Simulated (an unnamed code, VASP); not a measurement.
# PtS2 in VASP and in the unnamed code

```
Pt S
1.0
     3.54320    0.00000    0.00000
    -1.77160    3.06850    0.00000
     0.00000    0.00000    5.03880
Pt S
1 2
Direct
  0.00000 0.00000 0.00000
  0.33333 0.66667 0.25000
  0.66667 0.33333 0.75000
```

Alike in both runs: task relaxation of cell and atoms; functional PBEsol; k mesh 12 × 12 × 8; occupations gaussian, width 0.02 eV; no spin polarisation.

|  | VASP | unnamed code |
| --- | --- | --- |
| version | VASP 6.6.1 | unnamed code |
| potentials or method | VASP PAW PBE potentials, release 64 (Pt, S) | scalar-relativistic, plane waves, PAW |
| plane-wave cutoff (eV) | 600 | 420 |
| valence electrons in the cell | 22 | 30 |

|  | VASP | unnamed code | unnamed code less VASP |
| --- | --- | --- | --- |
| gap on the k mesh at the Fermi level, each at its own relaxed structure (eV) | 0.35 | 0.24 | -0.112 |
| relaxed volume (Å³/atom) | 17.71 | 17.56 | -0.150 |
| relaxed length of the cell vector where the two differ most in proportion (Å) | 4.824 | 4.768 | -0.0559 |

VASP's potentials were made for PBE, not for PBEsol. VASP's potentials hold 22 valence electrons a cell and the unnamed code's 30, so a difference there can come from the potentials and not from the codes.

Spin-orbit coupling is off throughout.

Cost of the runs:

- unnamed code: 112 s of wall time on 1 thread of an Arm Neoverse N1, started by `dft run input.yaml --threads 1 --pin off --max-ram 1228MiB --backend cpu --events-out ev --progress --plain --runs-dir out`.

Each run was timed once on a host shared with other jobs, which can slow it. The unnamed code's time covers its whole relaxation, of 8 steps. The unnamed code was a development build. These times show the scale of the cost.
